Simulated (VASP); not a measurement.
# AlP3 (R-3) in VASP: single point with PBE

Aim: the single point of AlP3 with PBE.

Program: VASP 6.6.1. These are calculated values, not measurements. Logs are shortened: lines on timing, memory, paths and dates and some standing lists are left out, and cuts for length are marked.

### 1 The cell of the first run

The structure is trigonal, space group R-3 (No. 148). The conventional cell has a = 5.948 Å, b = 5.948 Å, c = 13.987 Å, α = 90.00°, β = 90.00°, γ = 120.00°. Within 3.4 Å of Al (site symmetry 3) lie 6 P at 2.54 to 2.59 Å. Within 3.1 Å of P (site symmetry 1) lie 3 P at 2.32 to 2.47 Å and 2 Al at 2.54 to 2.59 Å.

### 2 Single point, PBE

Contents of INCAR:

```
SYSTEM = AlP3
  PREC = Accurate
  ENCUT = 520
  EDIFF = 1E-6
  ISMEAR = 0
  SIGMA = 0.1
  LREAL = .False.
  LASPH = .True.
  NELM = 100
  ALGO = Normal
  ISIF = 2
  LWAVE = .False.
  LCHARG = .False.
  GGA = PE
  NBANDS = 28
```

Contents of KPOINTS:

```
regular mesh
0
Gamma
  9 9 9
  0 0 0
```

Contents of POSCAR:

```
AlP3
1.0
    2.9739957714      1.7170372592      4.6622382804
   -2.9739957714      1.7170372592      4.6622382804
    0.0000000000     -3.4340745183      4.6622382804
Al P
2 6
Direct
    0.3350974671      0.3350974671      0.3350974671
    0.6649025329      0.6649025329      0.6649025329
    0.1234129054      0.4672408841      0.7702053609
    0.7702053609      0.1234129054      0.4672408841
    0.4672408841      0.7702053609      0.1234129054
    0.8765870946      0.5327591159      0.2297946391
    0.2297946391      0.8765870946      0.5327591159
    0.5327591159      0.2297946391      0.8765870946
```

Potentials or basis: VASP PAW PBE potentials, release 64 (Al, P).

Command:

```bash
$ cat potpaw_PBE.64/Al/POTCAR potpaw_PBE.64/P/POTCAR > POTCAR
$ mpirun -np 1 vasp_std > vasp.out
```

OUTCAR:

```text
SYSTEM = AlP3
   PREC = Accurate
   ENCUT = 520
   EDIFF = 1E-6
   ISMEAR = 0
   LREAL = .False.
   LASPH = .True.
   NELM = 100
   ISIF = 2
   GGA = PE

 ion  position               nearest neighbor table
   1  0.335  0.335  0.335-   3 2.54   5 2.54   4 2.54   8 2.59   7 2.59   6 2.59
   2  0.665  0.665  0.665-   6 2.54   8 2.54   7 2.54   5 2.59   4 2.59   3 2.59
   3  0.123  0.467  0.770-   7 2.32   8 2.32   6 2.47   1 2.54   2 2.59
   4  0.770  0.123  0.467-   8 2.32   6 2.32   7 2.47   1 2.54   2 2.59
   5  0.467  0.770  0.123-   7 2.32   6 2.32   8 2.47   1 2.54   2 2.59
   6  0.877  0.533  0.230-   4 2.32   5 2.32   3 2.47   2 2.54   1 2.59
   7  0.230  0.877  0.533-   5 2.32   3 2.32   4 2.47   2 2.54   1 2.59
   8  0.533  0.230  0.877-   4 2.32   3 2.32   5 2.47   2 2.54   1 2.59

  LATTYP: Found a trigonal (rhomboedric) cell.
 ALAT       =     5.7904519324
 COS(alpha) =     0.4724231052

  Lattice vectors:

 A1 = (   2.9739957714,   1.7170372592,   4.6622382804)
 A2 = (  -2.9739957714,   1.7170372592,   4.6622382804)
 A3 = (   0.0000000000,  -3.4340745183,   4.6622382804)

Analysis of symmetry for initial positions (statically):
=====================================================================
 Subroutine PRICEL returns:
 Original cell was already a primitive cell.

 Routine SETGRP: Setting up the symmetry group for a
 trigonal (rhombohedral) supercell.

 Subroutine GETGRP returns: Found  6 space group operations
 (whereof  6 operations were pure point group operations)
 out of a pool of 12 trial point group operations.

The static configuration has the point symmetry S_6 .

Analysis of symmetry for dynamics (positions and initial velocities):
=====================================================================
 Subroutine PRICEL returns:
 Original cell was already a primitive cell.

 Routine SETGRP: Setting up the symmetry group for a
 trigonal (rhombohedral) supercell.

 Subroutine GETGRP returns: Found  6 space group operations
 (whereof  6 operations were pure point group operations)
 out of a pool of 12 trial point group operations.

The dynamic configuration has the point symmetry S_6 .

 Subroutine INISYM returns: Found  6 space group operations
 (whereof  6 operations are pure point group operations),
 and found     1 'primitive' translations

----------------------------------------------------------------------------------------

                                     Primitive cell

  volume of cell :     142.8452

  direct lattice vectors                    reciprocal lattice vectors
     2.973995771  1.717037259  4.662238280     0.168123978  0.097066424  0.071496417
    -2.973995771  1.717037259  4.662238280    -0.168123978  0.097066424  0.071496417
     0.000000000 -3.434074518  4.662238280     0.000000000 -0.194132848  0.071496417

  length of vectors
     5.790451932  5.790451932  5.790451932     0.206879918  0.206879918  0.206879918

  position of ions in fractional coordinates (direct lattice)
     0.335097467  0.335097467  0.335097467
     0.664902533  0.664902533  0.664902533
     0.123412905  0.467240884  0.770205361
     0.770205361  0.123412905  0.467240884
     0.467240884  0.770205361  0.123412905
     0.876587095  0.532759116  0.229794639
     0.229794639  0.876587095  0.532759116
     0.532759116  0.229794639  0.876587095

  ion indices of the primitive-cell ions
   primitive index   ion index
                 1           1
                 2           2
                 3           3
                 4           4
                 5           5
                 6           6
                 7           7
                 8           8

----------------------------------------------------------------------------------------

 KPOINTS: regular mesh

Automatic generation of k-mesh.
 Grid dimensions read from file:
 generate k-points for:    9    9    9

 Generating k-lattice:

  Cartesian coordinates                     Fractional coordinates (reciprocal lattice)
     0.018680442  0.010785158  0.007944046     0.111111111  0.000000000 -0.000000000
    -0.018680442  0.010785158  0.007944046     0.000000000  0.111111111 -0.000000000
     0.000000000 -0.021570316  0.007944046    -0.000000000 -0.000000000  0.111111111

  Length of vectors
     0.022986658  0.022986658  0.022986658

  Shift w.r.t. Gamma in fractional coordinates (k-lattice)
     0.000000000  0.000000000  0.000000000

 Subroutine IBZKPT returns following result:
 ===========================================

 Found    125 irreducible k-points:

 Following reciprocal coordinates:
            Coordinates               Weight
  0.000000  0.000000  0.000000      1.000000
  0.111111 -0.000000 -0.000000      6.000000
  0.222222 -0.000000 -0.000000      6.000000
  0.333333 -0.000000 -0.000000      6.000000
  0.444444 -0.000000 -0.000000      6.000000
  0.111111  0.111111 -0.000000      6.000000
[... 16 lines left out ...]
  0.444444  0.222222 -0.000000      6.000000
 -0.444444  0.000000 -0.222222      6.000000
 [... further k-points ...]
   k-points           NKPTS =    125   k-points in BZ     NKDIM =    125   number of bands    NBANDS=     28
   number of dos      NEDOS =    301   number of ions     NIONS =      8
   total plane-waves  NPLWV = 110592
   dimension x,y,z NGX =    48 NGY =   48 NGZ =   48
   dimension x,y,z NGXF=    96 NGYF=   96 NGZF=   96
   ions per type =               2   6
   NGX,Y,Z   is equivalent  to a cutoff of  13.78, 13.78, 13.78 a.u.
   NGXF,Y,Z  is equivalent  to a cutoff of  27.56, 27.56, 27.56 a.u.
 SYSTEM =  AlP3
   PREC   = accura    normal or accurate (medium, high low for compatibility)
   ISTART =      0    job   : 0-new  1-cont  2-samecut
   ICHARG =      2    charge: 1-file 2-atom 10-const
   ISPIN  =      1    spin polarized calculation?
   LNONCOLLINEAR =      F non collinear calculations
   LSORBIT =      F    spin-orbit coupling
   LASPH  =      T    aspherical Exc in radial PAW
   ENCUT  =  520.0 eV  38.22 Ry    6.18 a.u.  10.77 10.77 10.77*2*pi/ulx,y,z
   NELM   =    100;   NELMIN=  2; NELMDL= -5     # of ELM steps
   EDIFF  = 0.1E-05   stopping-criterion for ELM
   LREAL  =      F    real-space projection
   EDIFFG = 0.1E-04   stopping-criterion for IOM
   NSW    =      0    number of steps for IOM
   IBRION =     -1    ionic relax: 0-MD 1-quasi-New 2-CG
   NFREE  =      0    steps in history (QN), initial steepest desc. (CG)
   ISIF   =      2    stress and relaxation
   ISYM   =      2    0-nonsym 1-usesym 2-fastsym
   POTIM  = 0.5000    time-step for ionic-motion
   TEBEG  =    0.0;   TEEND  =   0.0 temperature during run
   PSTRESS=    0.0 pullay stress
   NELECT =      36.0000    total number of electrons
   NUPDOWN=      -1.0000    fix difference up-down
   EMIN   =  10.00;   EMAX   =-10.00  energy-range for DOS
   EFERMI =   0.00;   METHOD = LEGACY
   ISMEAR =     0;   SIGMA  =   0.10  broadening in eV -4-tet -1-fermi 0-gaus
   EFERMI_NEDOS =   21; number of points for ismear=-14 and -15
   IALGO  =     38    algorithm
   IMIX   =      4    mixing-type and parameters
     AMIX     =   0.40;   BMIX     =  1.00
     AMIX_MAG =   1.60;   BMIX_MAG =  1.00
  volume/ion in A,a.u.               =      17.86       120.50
  Fermi-wavevector in a.u.,A,eV,Ry     =   1.034079  1.954126 14.548975  1.069319
  Thomas-Fermi vector in A             =   2.168357
   LORBIT       =      0    0 simple, 1 ext, 2 COOP (PROOUT), +10 PAW based schemes
   GGA     = PE    functional components
   LHFCALC =     F    Hartree Fock is set to
   AEXX    =    0.0000 exact exchange contribution
   IVDW    =     0    specifies the selected vdW correction
   LEPSILON=     F    determine dielectric tensor
   LRPA    =     F    only Hartree local field effects (RPA)
 non-spin polarized calculation
 Gauss-broadening in eV      SIGMA  =   0.10
  energy-cutoff  :      520.00
  volume of cell :      142.85
 maximum number of plane-waves:      3864
 NGX is ok and might be reduce to    48
   NGX = 21   NGY = 21   NGZ = 21

 number of electron      35.9999998 magnetization

 Free energy of the ion-electron system (eV)
  ---------------------------------------------------
  ext. energy  EPLUGINS =         0.00000000
  ---------------------------------------------------
  free energy    TOTEN  =       -38.94796123 eV

  energy without entropy =      -38.92928026  energy(sigma->0) =      -38.93862075

 E-fermi :   7.2572     XC(G=0): -10.0438

 val. band max:        7.2571502149   @ k =  -0.2222   0.2222   0.2222
 cond. band min:       7.2723793000   @ k =  -0.2222   0.0000  -0.1111
 fundamental gap:      0.0152290850
 Fermi energy:         7.2572434387

 k-point     1 :       0.0000    0.0000    0.0000
  band No.  band energies     occupation
      1      -7.9763      2.00000
      2      -4.0522      2.00000
      3      -4.0522      2.00000
      4      -3.4048      2.00000
      5      -3.4048      2.00000
      6      -1.3603      2.00000
[... 20 lines left out ...]
     27      13.6995      0.00000
     28      13.7094      0.00000

 k-point     2 :       0.1111   -0.0000   -0.0000
  band No.  band energies     occupation
      1      -7.9135      2.00000
      2      -4.4244      2.00000
      3      -4.2522      2.00000
      4      -3.2412      2.00000
      5      -3.1236      2.00000
      6      -1.3737      2.00000
[... 20 lines left out ...]
     27      12.7806      0.00000
     28      13.1523      0.00000

 k-point     3 :       0.2222   -0.0000   -0.0000
  band No.  band energies     occupation
      1      -7.7269      2.00000
      2      -5.0765      2.00000
      3      -4.5311      2.00000
      4      -3.1162      2.00000
      5      -2.6202      2.00000
      6      -1.4121      2.00000
[... 20 lines left out ...]
     27      12.1913      0.00000
     28      12.7691      0.00000

 k-point     4 :       0.3333   -0.0000   -0.0000
  band No.  band energies     occupation
      1      -7.4249      2.00000
      2      -5.7445      2.00000
      3      -4.7348      2.00000
      4      -3.0936      2.00000
      5      -2.1138      2.00000
      6      -1.4654      2.00000
[... 20 lines left out ...]
     27      12.0716      0.00000
     28      12.2663      0.00000

 k-point     5 :       0.4444   -0.0000   -0.0000
  band No.  band energies     occupation
      1      -7.0507      2.00000
      2      -6.3141      2.00000
      3      -4.8395      2.00000
      4      -3.1014      2.00000
      5      -1.7386      2.00000
      6      -1.5478      2.00000
[... 20 lines left out ...]
     27      12.1484      0.00000
     28      12.2855      0.00000

 k-point     6 :       0.1111    0.1111   -0.0000
  band No.  band energies     occupation
      1      -7.9008      2.00000
      2      -4.3656      2.00000
      3      -4.3203      2.00000
      4      -3.2931      2.00000
      5      -3.0815      2.00000
      6      -1.5373      2.00000
[... 463 lines left out ...]
      5      -2.4376      2.00000
      6      -1.9796      2.00000
[... 20 lines left out ...]
     27      11.8231      0.00000
     28      12.2481      0.00000

 k-point    22 :      -0.3333    0.0000   -0.2222
  band No.  band energies     occupation
      1      -7.4734      2.00000
      2      -5.2663      2.00000
      3      -5.0467      2.00000
      4      -3.0098      2.00000
      5      -2.5308      2.00000
      6      -1.8715      2.00000
[... 20 lines left out ...]
     27      11.9848      0.00000
     28      12.1008      0.00000

 k-point    23 :       0.4444    0.2222   -0.0000
  band No.  band energies     occupation
      1      -7.1603      2.00000
      2      -5.7411      2.00000
      3      -5.3806      2.00000
      4      -2.6126      2.00000
      5      -2.2627      2.00000
      6      -2.0365      2.00000
[... 20 lines left out ...]
     27      11.7311      0.00000
     28      12.3193      0.00000

 k-point    24 :      -0.4444    0.0000   -0.2222
  band No.  band energies     occupation
      1      -7.1622      2.00000
      2      -5.7284      2.00000
      3      -5.3873      2.00000
      4      -2.5677      2.00000
      5      -2.4924      2.00000
      6      -1.8321      2.00000
[... 20 lines left out ...]
     27      11.9260      0.00000
     28      12.5206      0.00000

 [... further k-points ...]
[... 5 lines left out ...]
  --------------------------------------------------------------------------------------
  -------------------------------------------------------------------------------------
  Total       -0.1497503     -0.1497503     -0.1735995     -0.0000001     -0.0000000      0.0000000
  in kB       -1.6796256     -1.6796256     -1.9471226     -0.0000013     -0.0000000      0.0000000
  external PRESSURE =      -1.7687913 kB  Pullay stress =       0.0000000 kB

 VOLUME and BASIS-vectors are now :
 -----------------------------------------------------------------------------
  energy-cutoff  :      520.00
  volume of cell :      142.85
      direct lattice vectors                 reciprocal lattice vectors
     2.973995771  1.717037259  4.662238280     0.168123978  0.097066424  0.071496417
    -2.973995771  1.717037259  4.662238280    -0.168123978  0.097066424  0.071496417
     0.000000000 -3.434074518  4.662238280     0.000000000 -0.194132848  0.071496417

 POSITION                                       TOTAL-FORCE (eV/Angst)
 -----------------------------------------------------------------------------------
      0.00000      0.00000      4.68691        -0.000000      0.000000      0.007469
      0.00000      0.00000      9.29980        -0.000000     -0.000000     -0.007469
     -1.02254     -1.63077      6.34465         0.010508      0.009454      0.024581
      1.92356     -0.07016      6.34465        -0.013442      0.004374      0.024581
     -0.90102      1.70093      6.34465         0.002933     -0.013827      0.024581
      1.02254      1.63077      7.64207        -0.010508     -0.009454     -0.024581
     -1.92356      0.07016      7.64207         0.013442     -0.004374     -0.024581
      0.90102     -1.70093      7.64207        -0.002933      0.013827     -0.024581
 -----------------------------------------------------------------------------------
    total drift:                               -0.000000     -0.000000     -0.000000

  FREE ENERGIE OF THE ION-ELECTRON SYSTEM (eV)
  ---------------------------------------------------
  free  energy   TOTEN  =       -38.9479612322 eV

  energy  without entropy=      -38.9292802613  energy(sigma->0) =      -38.93862075
```

Run time: 3.8 min. Hardware: 1 thread of Intel Xeon 6975P-C (Granite Rapids), shared host; peak memory 0.56 GiB.

Results:

| Property | Result |
| --- | --- |
| Free energy | -38.9480 eV |
| Pressure | -0.2 GPa |
| Largest force | 0.028 eV/Å |
| Band gap on the k mesh | zero (band 18 reaches 8.19 eV, above the bottom of band 19 at 6.85 eV) |

Forces on the atoms (eV/Å):
```
Al   0.000  0.000  0.007
Al   0.000  0.000 -0.007
P    0.011  0.009  0.025
P   -0.013  0.004  0.025
P    0.003 -0.014  0.025
P   -0.011 -0.009 -0.025
P    0.013 -0.004 -0.025
P   -0.003  0.014 -0.025
```

Levels at points of the mesh, in eV from the Fermi level:
```
           k point  band 16  band 17  band 18  band 19  band 20  band 21
(0.00, 0.00, 0.00)    -1.84    -0.94     0.94     0.94     1.27     2.38
```
